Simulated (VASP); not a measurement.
# Cr (Fd-3m) in VASP: a series of runs

Runs on Cr. Level: PBE. Tasks: single point, relaxation of cell and atoms.

Program: VASP 6.6.1. These are calculated values, not measurements. Logs are shortened: lines on timing, memory, paths and dates and some standing lists are left out, and cuts for length are marked.

### Step 1. The cell of the first run

The structure is cubic, space group Fd-3m (No. 227). Conventional cell: a = 5.232 Å, b = 5.232 Å, c = 5.232 Å, α = 90.00°, β = 90.00°, γ = 90.00°. Within 3.0 Å of Cr (site symmetry -43m) lie 4 Cr at 2.27 Å.

### Step 2. Single point, PBE (volume scaled by 1.08)

INCAR reads:

```
SYSTEM = Cr
PREC = Accurate
ENCUT = 520
EDIFF = 1E-6
ISMEAR = -1
SIGMA = 0.1
LREAL = .FALSE.
LASPH = .TRUE.
NELM = 80
ALGO = Normal
ISIF = 2
LWAVE = .FALSE.
LCHARG = .FALSE.
GGA = PE
NBANDS = 19
```

KPOINTS reads:

```
Automatic mesh
0
G
  12 12 12
  0 0 0
```

POSCAR reads:

```
Cr
1.0
    0.0000000000      2.6161690191      2.6161690191
    2.6161690191      0.0000000000      2.6161690191
    2.6161690191      2.6161690191      0.0000000000
Cr
2
Direct
    0.1250000000      0.1250000000      0.1250000000
    0.8750000000      0.8750000000      0.8750000000
```

Potentials or basis: VASP PAW PBE potentials, release 64 (Cr_pv).

On the command line:

```
> cat potpaw_PBE.64/Cr_pv/POTCAR > POTCAR
> mpirun -np 1 vasp_std > vasp.out
```

OUTCAR:

```text
SYSTEM = Cr
   PREC = Accurate
   ENCUT = 520
   EDIFF = 1E-6
   ISMEAR = -1
   LREAL = .FALSE.
   LASPH = .TRUE.
   NELM = 80
   ISIF = 2
   GGA = PE

 ion  position               nearest neighbor table
   1  0.125  0.125  0.125-   2 2.27   2 2.27   2 2.27   2 2.27
   2  0.875  0.875  0.875-   1 2.27   1 2.27   1 2.27   1 2.27

  LATTYP: Found a face centered cubic cell.
 ALAT       =     5.2323380382

  Lattice vectors:

 A1 = (   0.0000000000,   2.6161690191,   2.6161690191)
 A2 = (   2.6161690191,   0.0000000000,   2.6161690191)
 A3 = (   2.6161690191,   2.6161690191,   0.0000000000)

Analysis of symmetry for initial positions (statically):
=====================================================================
 Subroutine PRICEL returns:
 Original cell was already a primitive cell.

 Routine SETGRP: Setting up the symmetry group for a
 face centered cubic supercell.

 Subroutine GETGRP returns: Found 48 space group operations
 (whereof 12 operations were pure point group operations)
 out of a pool of 48 trial point group operations.

The static configuration has the point symmetry D_3d.
 The point group associated with its full space group is O_h .

Analysis of symmetry for dynamics (positions and initial velocities):
=====================================================================
 Subroutine PRICEL returns:
 Original cell was already a primitive cell.

 Routine SETGRP: Setting up the symmetry group for a
 face centered cubic supercell.

 Subroutine GETGRP returns: Found 48 space group operations
 (whereof 12 operations were pure point group operations)
 out of a pool of 48 trial point group operations.

The dynamic configuration has the point symmetry D_3d.
 The point group associated with its full space group is O_h .

 Subroutine INISYM returns: Found 48 space group operations
 (whereof 12 operations are pure point group operations),
 and found     1 'primitive' translations

----------------------------------------------------------------------------------------

                                     Primitive cell

  volume of cell :      35.8119

  direct lattice vectors                    reciprocal lattice vectors
     0.000000000  2.616169019  2.616169019    -0.191119150  0.191119150  0.191119150
     2.616169019  0.000000000  2.616169019     0.191119150 -0.191119150  0.191119150
     2.616169019  2.616169019  0.000000000     0.191119150  0.191119150 -0.191119150

  length of vectors
     3.699821708  3.699821708  3.699821708     0.331028079  0.331028079  0.331028079

  position of ions in fractional coordinates (direct lattice)
     0.125000000  0.125000000  0.125000000
     0.875000000  0.875000000  0.875000000

  ion indices of the primitive-cell ions
   primitive index   ion index
                 1           1
                 2           2

----------------------------------------------------------------------------------------

 KPOINTS: Automatic mesh

Automatic generation of k-mesh.
 Grid dimensions read from file:
 generate k-points for:   12   12   12

 Generating k-lattice:

  Cartesian coordinates                     Fractional coordinates (reciprocal lattice)
    -0.015926596  0.015926596  0.015926596     0.083333333  0.000000000  0.000000000
     0.015926596 -0.015926596  0.015926596     0.000000000  0.083333333  0.000000000
     0.015926596  0.015926596 -0.015926596     0.000000000  0.000000000  0.083333333

  Length of vectors
     0.027585673  0.027585673  0.027585673

  Shift w.r.t. Gamma in fractional coordinates (k-lattice)
     0.000000000  0.000000000  0.000000000

 Subroutine IBZKPT returns following result:
 ===========================================

 Found     72 irreducible k-points:

 Following reciprocal coordinates:
            Coordinates               Weight
  0.000000  0.000000  0.000000      1.000000
  0.083333  0.000000  0.000000      8.000000
  0.166667  0.000000  0.000000      8.000000
  0.250000  0.000000  0.000000      8.000000
  0.333333  0.000000  0.000000      8.000000
  0.416667  0.000000  0.000000      8.000000
[... 16 lines left out ...]
  0.500000  0.166667  0.000000     24.000000
 -0.416667  0.166667  0.000000     24.000000
 [... further k-points ...]
   k-points           NKPTS =     72   k-points in BZ     NKDIM =     72   number of bands    NBANDS=     19
   number of dos      NEDOS =    301   number of ions     NIONS =      2
   total plane-waves  NPLWV =  21952
   dimension x,y,z NGX =    28 NGY =   28 NGZ =   28
   dimension x,y,z NGXF=    56 NGYF=   56 NGZF=   56
   ions per type =               2
   NGX,Y,Z   is equivalent  to a cutoff of  12.58, 12.58, 12.58 a.u.
   NGXF,Y,Z  is equivalent  to a cutoff of  25.16, 25.16, 25.16 a.u.
 SYSTEM =  Cr
   PREC   = accura    normal or accurate (medium, high low for compatibility)
   ISTART =      0    job   : 0-new  1-cont  2-samecut
   ICHARG =      2    charge: 1-file 2-atom 10-const
   ISPIN  =      1    spin polarized calculation?
   LNONCOLLINEAR =      F non collinear calculations
   LSORBIT =      F    spin-orbit coupling
   LASPH  =      T    aspherical Exc in radial PAW
   ENCUT  =  520.0 eV  38.22 Ry    6.18 a.u.   6.88  6.88  6.88*2*pi/ulx,y,z
   NELM   =     80;   NELMIN=  2; NELMDL= -5     # of ELM steps
   EDIFF  = 0.1E-05   stopping-criterion for ELM
   LREAL  =      F    real-space projection
   EDIFFG = 0.1E-04   stopping-criterion for IOM
   NSW    =      0    number of steps for IOM
   IBRION =     -1    ionic relax: 0-MD 1-quasi-New 2-CG
   NFREE  =      0    steps in history (QN), initial steepest desc. (CG)
   ISIF   =      2    stress and relaxation
   ISYM   =      2    0-nonsym 1-usesym 2-fastsym
   POTIM  = 0.5000    time-step for ionic-motion
   TEBEG  =    0.0;   TEEND  =   0.0 temperature during run
   PSTRESS=    0.0 pullay stress
   NELECT =      24.0000    total number of electrons
   NUPDOWN=      -1.0000    fix difference up-down
   EMIN   =  10.00;   EMAX   =-10.00  energy-range for DOS
   EFERMI =   0.00;   METHOD = LEGACY
   ISMEAR =    -1;   SIGMA  =   0.10  broadening in eV -4-tet -1-fermi 0-gaus
   EFERMI_NEDOS =   21; number of points for ismear=-14 and -15
   IALGO  =     38    algorithm
   IMIX   =      4    mixing-type and parameters
     AMIX     =   0.40;   BMIX     =  1.00
     AMIX_MAG =   1.60;   BMIX_MAG =  1.00
  volume/ion in A,a.u.               =      17.91       120.84
  Fermi-wavevector in a.u.,A,eV,Ry     =   1.432637  2.707291 27.925255  2.052448
  Thomas-Fermi vector in A             =   2.552243
   LORBIT       =      0    0 simple, 1 ext, 2 COOP (PROOUT), +10 PAW based schemes
   GGA     = PE    functional components
   LHFCALC =     F    Hartree Fock is set to
   AEXX    =    0.0000 exact exchange contribution
   IVDW    =     0    specifies the selected vdW correction
   LEPSILON=     F    determine dielectric tensor
   LRPA    =     F    only Hartree local field effects (RPA)
 non-spin polarized calculation
  energy-cutoff  :      520.00
  volume of cell :       35.81
 maximum number of plane-waves:       982
   NGX = 13   NGY = 13   NGZ = 13

 number of electron      23.9999993 magnetization

 Free energy of the ion-electron system (eV)
  ---------------------------------------------------
  ext. energy  EPLUGINS =         0.00000000
  ---------------------------------------------------
  free energy    TOTEN  =       -14.73045984 eV

  energy without entropy =      -14.58206742  energy(sigma->0) =      -14.65626363

 E-fermi :   5.4596     XC(G=0): -10.9333

 val. band max:        5.4468292524   @ k =   0.2500   0.1667   0.0000
 cond. band min:       5.4635381028   @ k =  -0.3333   0.2500   0.0000
 fundamental gap:      0.0167088505
 Fermi energy:         5.4596257091

 k-point     1 :       0.0000    0.0000    0.0000
  band No.  band energies     occupation
      1     -37.1376      2.00000
      2     -37.1376      2.00000
      3     -37.1376      2.00000
      4     -36.4874      2.00000
      5     -36.4874      2.00000
      6     -36.4874      2.00000
[... 11 lines left out ...]
     18      13.7366      0.00000
     19      13.7374      0.00000

 k-point     2 :       0.0833    0.0000    0.0000
  band No.  band energies     occupation
      1     -37.1432      2.00000
      2     -37.1432      2.00000
      3     -37.1374      2.00000
      4     -36.4888      2.00000
      5     -36.4817      2.00000
      6     -36.4817      2.00000
[... 11 lines left out ...]
     18      13.7365      0.00000
     19      13.7373      0.00000

 k-point     3 :       0.1667    0.0000    0.0000
  band No.  band energies     occupation
      1     -37.1581      2.00000
      2     -37.1581      2.00000
      3     -37.1371      2.00000
      4     -36.4923      2.00000
      5     -36.4667      2.00000
      6     -36.4667      2.00000
[... 11 lines left out ...]
     18      13.7360      0.00000
     19      13.7407      0.00000

 k-point     4 :       0.2500    0.0000    0.0000
  band No.  band energies     occupation
      1     -37.1775      2.00000
      2     -37.1775      2.00000
      3     -37.1370      2.00000
      4     -36.4967      2.00000
      5     -36.4471      2.00000
      6     -36.4471      2.00000
[... 11 lines left out ...]
     18      12.6556      0.00000
     19      13.7377      0.00000

 k-point     5 :       0.3333    0.0000    0.0000
  band No.  band energies     occupation
      1     -37.1960      2.00000
      2     -37.1960      2.00000
      3     -37.1374      2.00000
      4     -36.5006      2.00000
      5     -36.4285      2.00000
      6     -36.4285      2.00000
[... 11 lines left out ...]
     18      10.9400      0.00000
     19      13.7380      0.00000
[... 334 lines left out ...]
      2     -37.2194      2.00000
      3     -37.0612      2.00000
      4     -36.5738      2.00000
      5     -36.4054      2.00000
      6     -36.4005      2.00000
[... 11 lines left out ...]
     18      12.0370      0.00000
     19      13.7381      0.00000

 k-point    22 :       0.4167    0.1667    0.0000
  band No.  band energies     occupation
      1     -37.2497      2.00000
      2     -37.2311      2.00000
      3     -37.0485      2.00000
      4     -36.5878      2.00000
      5     -36.3935      2.00000
      6     -36.3797      2.00000
[... 11 lines left out ...]
     18      10.4180      0.00000
     19      13.7372      0.00000

 k-point    23 :       0.5000    0.1667    0.0000
  band No.  band energies     occupation
      1     -37.2664      2.00000
      2     -37.2341      2.00000
      3     -37.0426      2.00000
      4     -36.5942      2.00000
      5     -36.3903      2.00000
      6     -36.3646      2.00000
[... 11 lines left out ...]
     18       9.2944      0.00000
     19      13.5057      0.00000

 k-point    24 :      -0.4167    0.1667    0.0000
  band No.  band energies     occupation
      1     -37.2726      2.00000
      2     -37.2279      2.00000
      3     -37.0460      2.00000
      4     -36.5905      2.00000
      5     -36.3965      2.00000
      6     -36.3590      2.00000
[... 11 lines left out ...]
     18       9.1537      0.00000
     19      13.0489      0.00000

 [... further k-points ...]
[... 5 lines left out ...]
  --------------------------------------------------------------------------------------
  -------------------------------------------------------------------------------------
  Total       -1.4875360     -1.4875360     -1.4875360      0.0000000     -0.0000000     -0.0000000
  in kB      -66.5504009    -66.5504009    -66.5504009      0.0000000     -0.0000000     -0.0000000
  external PRESSURE =     -66.5504009 kB  Pullay stress =       0.0000000 kB

 VOLUME and BASIS-vectors are now :
 -----------------------------------------------------------------------------
  energy-cutoff  :      520.00
  volume of cell :       35.81
      direct lattice vectors                 reciprocal lattice vectors
     0.000000000  2.616169019  2.616169019    -0.191119150  0.191119150  0.191119150
     2.616169019  0.000000000  2.616169019     0.191119150 -0.191119150  0.191119150
     2.616169019  2.616169019  0.000000000     0.191119150  0.191119150 -0.191119150

 POSITION                                       TOTAL-FORCE (eV/Angst)
 -----------------------------------------------------------------------------------
      0.65404      0.65404      0.65404        -0.000000     -0.000000     -0.000000
      4.57830      4.57830      4.57830         0.000000      0.000000      0.000000
 -----------------------------------------------------------------------------------
    total drift:                                0.000000      0.000000     -0.000000

  FREE ENERGIE OF THE ION-ELECTRON SYSTEM (eV)
  ---------------------------------------------------
  free  energy   TOTEN  =       -14.7304598369 eV

  energy  without entropy=      -14.5820674239  energy(sigma->0) =      -14.65626363
```

Wall time 32 s (1 thread of Intel Xeon Platinum 8259CL at 2.50GHz (Skylake/Cascade Lake), shared host); peak memory 0.18 GiB.

What came out:

```
Free energy            : -14.7305 eV
Pressure               : -6.7 GPa
Band gap on the k mesh : zero (band 12 reaches 5.70 eV, above the bottom of band 13 at 5.25 eV)
```

Caveat: the cell differs from its parent crystal (volume scaled by 1.08); the run has no spin polarisation. Spin polarisation is off, so any magnetic state and its effect on volume and gap are missing.

### Step 3. Single point, PBE (volume scaled by 1.12)

INCAR reads:

```
PREC = Accurate
ENCUT = 520
EDIFF = 1E-6
ISMEAR = -1
SIGMA = 0.1
LREAL = False
LASPH = True
NELM = 60
ALGO = Normal
ISIF = 2
LWAVE = False
LCHARG = False
GGA = PE
NBANDS = 19
```

KPOINTS reads:

```
Automatic mesh
0
Gamma
  12 12 12
```

POSCAR reads:

```
Cr
1.0
    0.0000000000      2.6480766639      2.6480766639
    2.6480766639      0.0000000000      2.6480766639
    2.6480766639      2.6480766639      0.0000000000
Cr
2
Direct
    0.1250000000      0.1250000000      0.1250000000
    0.8750000000      0.8750000000      0.8750000000
```

Potentials or basis: VASP PAW PBE potentials, release 64 (Cr_pv).

On the command line:

```
> cat potpaw_PBE.64/Cr_pv/POTCAR > POTCAR
> mpirun -np 1 vasp_std > vasp.out
```

Wall time 32 s (1 thread of Intel Xeon Platinum 8259CL at 2.50GHz (Skylake/Cascade Lake), shared host); peak memory 0.17 GiB.

Results (log left out):

```yaml
Free_energy: -14.6647 eV
Pressure: -9.2 GPa
Band_gap_on_the_k_mesh: zero (band 12 reaches 5.35 eV, above the bottom of band 13 at 4.90 eV)
```

Levels at points of the mesh, in eV from the Fermi level:
```csv
k point,band 9,band 10,band 11,band 12,band 13,band 14,band 15,band 16
"(0.00, 0.00, 0.00)",-1.21,-0.90,-0.90,-0.90,0.99,0.99,0.99,2.75
"(0.50, 0.00, 0.00)",-1.13,-1.13,-0.89,-0.89,-0.12,1.62,1.62,2.44
"(0.50, 0.50, 0.00)",-0.80,-0.80,-0.26,-0.26,0.75,0.75,2.64,2.64
```

Caveat: the cell differs from its parent crystal (volume scaled by 1.12); the run has no spin polarisation.

### Step 4. Relaxation of cell and atoms, PBE

This run uses another cell than the first one, of 16.19 Å³/atom, 0.904 times its volume.

INCAR reads:

```
PREC = Accurate ; ENCUT = 600
EDIFF = 1E-6 ; ISMEAR = -1
SIGMA = 0.1 ; LREAL = False
LASPH = True ; NELM = 80
ALGO = Normal ; ISIF = 3
LWAVE = False ; LCHARG = False
GGA = PE ; IBRION = 2
NSW = 80 ; EDIFFG = -0.01
```

KPOINTS reads:

```
Automatic mesh
0
Gamma
  11 11 11
```

POSCAR reads:

```
Cr
1.0
    0.0000000000      2.5297724266      2.5297724266
    2.5297724266      0.0000000000      2.5297724266
    2.5297724266      2.5297724266      0.0000000000
Cr
2
Direct
    0.1250000000      0.1250000000      0.1250000000
    0.8750000000      0.8750000000      0.8750000000
```

On the command line:

```
> cat potpaw_PBE.64/Cr_pv/POTCAR > POTCAR
> mpirun -np 1 vasp_std > vasp.out
```

Run time: 71 s. Hardware: 1 thread of Intel Xeon Platinum 8259CL at 2.50GHz (Skylake/Cascade Lake), shared host; peak memory 0.19 GiB.

It converged, with:

```
Free energy                            : -14.7862 eV
Relaxed volume                         : 16.61 Å³/atom
Relaxed cell                           : a = 3.609 Å, b = 3.609 Å, c = 3.609 Å, α = 60.00°, β = 60.00°, γ = 60.00°
Space group after relaxing (to 0.05 Å) : Fd-3m (No. 227)
Energy gained by relaxing              : 3.6 meV/atom
Ionic steps                            : 3
Pressure after relaxing                : 0.1 GPa
Band gap on the k mesh                 : zero (band 12 reaches 6.54 eV, above the bottom of band 13 at 5.93 eV)
```

Step by step:
```csv
step,energy change (eV),largest force (eV/Å),pressure (GPa),volume (Å³)
1,0.0000,0.0000,2.81,32.38
2,-0.0049,0.0000,-1.46,33.73
3,-0.0073,0.0000,0.06,33.23
```

Final structure:
```
Cr
1.0
     0.00000    2.55171    2.55171
     2.55171    0.00000    2.55171
     2.55171    2.55171    0.00000
Cr
2
Direct
  0.12500 0.12500 0.12500
  0.87500 0.87500 0.87500
```

Levels at points of the mesh, in eV from the Fermi level:
```
           k point  band 8  band 9  band 10  band 11  band 12  band 13  band 14  band 15  band 16
(0.00, 0.00, 0.00)   -1.50   -1.50    -1.04    -1.04    -1.04     1.07     1.07     1.07     3.11
```

Caveat: the run has no spin polarisation.

### Step 5. Single point, PBE

This run uses another cell than the first one, of 16.58 Å³/atom, 0.926 times its volume.

INCAR reads:

```
ALGO = Normal ; EDIFF = 1E-6
ENCUT = 520 ; GGA = PE
ISIF = 2 ; ISMEAR = -1
LASPH = True ; LCHARG = True
LELF = True ; LREAL = False
LVHAR = True ; LWAVE = False
NBANDS = 19 ; NELM = 60
PREC = Accurate ; SIGMA = 0.1
```

KPOINTS reads:

```
k-points
0
Gamma
  17 17 17
```

POSCAR reads:

```
Cr
1.0
    0.0000000000      2.5499082060      2.5499082060
    2.5499082060      0.0000000000      2.5499082060
    2.5499082060      2.5499082060      0.0000000000
Cr
2
Direct
    0.1250000000      0.1250000000      0.1250000000
    0.8750000000      0.8750000000      0.8750000000
```

On the command line:

```
> cat potpaw_PBE.64/Cr_pv/POTCAR > POTCAR
> mpirun -np 1 vasp_std > vasp.out
```

Run time: 69 s. Hardware: 1 thread of Intel Xeon Platinum 8259CL at 2.50GHz (Skylake/Cascade Lake), shared host; peak memory 0.21 GiB.

The run converged. Its results:

| Property | Result |
| --- | --- |
| Free energy | -14.7866 eV |
| Pressure | 0.2 GPa |
| Band gap on the k mesh | zero (band 12 reaches 6.53 eV, above the bottom of band 13 at 5.96 eV) |

Levels at points of the mesh, in eV from the Fermi level:
```csv
k point,band 10,band 11,band 12,band 13,band 14,band 15
"(0.00, 0.00, 0.00)",-1.04,-1.04,-1.04,1.07,1.07,1.07
```

Caveat: the run has no spin polarisation. Spin polarisation is off, so any magnetic state and its effect on volume and gap are missing.

### Step 6. Overview

```csv
task,cell,k mesh,cutoff (eV),gap on the mesh (eV),pressure (GPa)
single point,"a = 3.700 Å, angles 60.0°, 2 atoms",12 × 12 × 12,520,none,-6.7
single point,"a = 3.745 Å, angles 60.0°, 2 atoms",12 × 12 × 12,520,none,-9.2
relaxation of cell and atoms,"relaxed from a = 3.578 Å, angles 60.0°, 2 atoms",11 × 11 × 11,600,none,0.1
single point,"a = 3.606 Å, angles 60.0°, 2 atoms",17 × 17 × 17,520,none,0.2
```

Alike in all rows: level PBE; potentials or basis VASP PAW PBE potentials, release 64 (Cr_pv); no spin polarisation; smearing fermi-dirac 0.1 eV.

Caveats: the run has no spin polarisation.

Total energies depend on the potentials used, so only differences within one code and one set of settings carry meaning.
